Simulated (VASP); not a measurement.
A run of VASP 6.6.1 is set up as follows.

Contents of INCAR:

```
SYSTEM = KTaO3
PREC     = Accurate       ! precision mode
ENCUT    = 600            ! plane-wave cutoff, eV
EDIFF    = 1E-8           ! SCF threshold, eV
ISMEAR   = 0              ! smearing method
SIGMA    = 0.01           ! smearing width, eV
LREAL    = .FALSE.        ! projectors in reciprocal space
LASPH    = .TRUE.         ! aspherical terms in the spheres
NELM     = 120            ! most SCF steps
ALGO     = Normal         ! electronic algorithm
ISIF     = 2              ! what is computed and relaxed
LWAVE    = .FALSE.        ! write WAVECAR
LCHARG   = .FALSE.        ! write CHGCAR
GGA      = PS             ! functional
NBANDS   = 27             ! bands
IBRION   = 8              ! ionic algorithm
NSW      = 1              ! ionic steps
LEPSILON = .TRUE.         ! dielectric tensor by DFPT
GGA_COMPAT= .FALSE.
```

Contents of KPOINTS:

```
Automatic mesh
0
G
  8 8 8
  0 0 0
```

File POSCAR:

```
KTaO3
1.0
    3.9853843321      0.0000000000      0.0000000000
    0.0000000000      3.9853843321      0.0000000000
    0.0000000000      0.0000000000      3.9853843321
K Ta O
1 1 3
Direct
    0.5000000000      0.5000000000      0.5000000000
    0.0000000000      0.0000000000      0.0000000000
    0.5000000000      0.0000000000      0.0000000000
    0.0000000000      0.5000000000      0.0000000000
    0.0000000000      0.0000000000      0.5000000000
```

Potentials or basis: VASP PAW PBE potentials, release 64 (K_sv, Ta_pv, O).

Launch:

```console
$ cat potpaw_PBE.64/K_sv/POTCAR potpaw_PBE.64/Ta_pv/POTCAR potpaw_PBE.64/O/POTCAR > POTCAR
$ mpirun -np 1 vasp_std > vasp.out
```

Task: What does it give for the electronic dielectric tensor (diagonal)?

Result: 5.53.

Task: Estimate the Born charges (mean of the diagonal).

Result: K +1.15; Ta +8.79; O -3.31 e.

Task: Estimate the highest phonon frequency at Γ, LO-TO splitting left out.

Result: 538 cm⁻¹.

Born effective charge tensors (e):
atom 1, K
```
1.15 0.00 0.00
0.00 1.15 0.00
0.00 0.00 1.15
```
atom 2, Ta
```
8.79 0.00 0.00
0.00 8.79 0.00
0.00 0.00 8.79
```
atom 3, O
```
-6.59  0.00  0.00
 0.00 -1.68  0.00
 0.00  0.00 -1.68
```
atom 4, O
```
-1.68  0.00  0.00
 0.00 -6.59  0.00
 0.00  0.00 -1.68
```
atom 5, O
```
-1.68  0.00  0.00
 0.00 -1.68  0.00
 0.00  0.00 -6.59
```

Timing: the PBEsol phonon run behind this needed 68 min of wall time on one MPI rank of virtual AMD Turin. The host was shared with other jobs, which can slow a run.
